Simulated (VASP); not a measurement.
Here is a VASP 6.6.1 calculation.

File INCAR:

```
ALGO = Normal ; EDIFF = 1E-6
ENCUT = 400 ; GGA = PE
GGA_COMPAT = False ; ISIF = 2
ISMEAR = 0 ; IVDW = 12
LASPH = True ; LCHARG = False
LREAL = False ; LWAVE = False
NBANDS = 48 ; NELM = 120
PREC = Accurate ; SIGMA = 0.02
```

File KPOINTS:

```
k-points
0
Gamma
  2 2 2
```

POSCAR

```
Si
1.0
    0.0000000000      5.4300000000      5.4300000000
    5.4300000000      0.0000000000      5.4300000000
    5.4300000000      5.4300000000      0.0000000000
Si
17
Direct
    0.0006115101     -0.0090965930      0.0060649171
    0.1159250460      0.1206300184      0.1465081031
   -0.0399474217      0.0145522099      0.5144581031
    0.1158330571      0.1206614180      0.6205415285
    0.0006260589      0.5060929098      0.0060205341
    0.1435008287      0.6200708103      0.1200074586
    0.0005477901      0.5061686004      0.4908319521
    0.1158708103      0.6465921731      0.6205555249
    0.4947064457     -0.0014173112      0.0117799263
    0.6287420810      0.1218015654      0.1265790976
    0.4946586556     -0.0013124309      0.4986428177
    0.5893657459      0.1380970534      0.6381631676
    0.5171807551      0.4955131676     -0.0045249540
    0.6287723757      0.6265302026      0.1265605893
    0.4946561694      0.5117246777      0.4986136280
    0.6286758748      0.6266154696      0.6217651934
    0.1983174954      0.2684405157      0.7683637201
```

Potentials or basis: VASP PAW PBE potentials, release 64 (Si).

Run with:

```console
$ cat potpaw_PBE.64/Si/POTCAR > POTCAR
$ mpirun -np 1 vasp_std > vasp.out
```

(1) Estimate the pressure.

(2) Predict the band gap on the k mesh.

## Answers

(1) 2.1 GPa.

(2) zero (bands 34 and 35 overlap by 0.15 eV).

Caveat: the k points lie up to 0.50 Å⁻¹ apart.

The PBE+D3(BJ) single point behind this (17 atoms in its input) took 3.5 min of wall time on one MPI rank of Intel Xeon 8481C. The host was shared with other jobs.
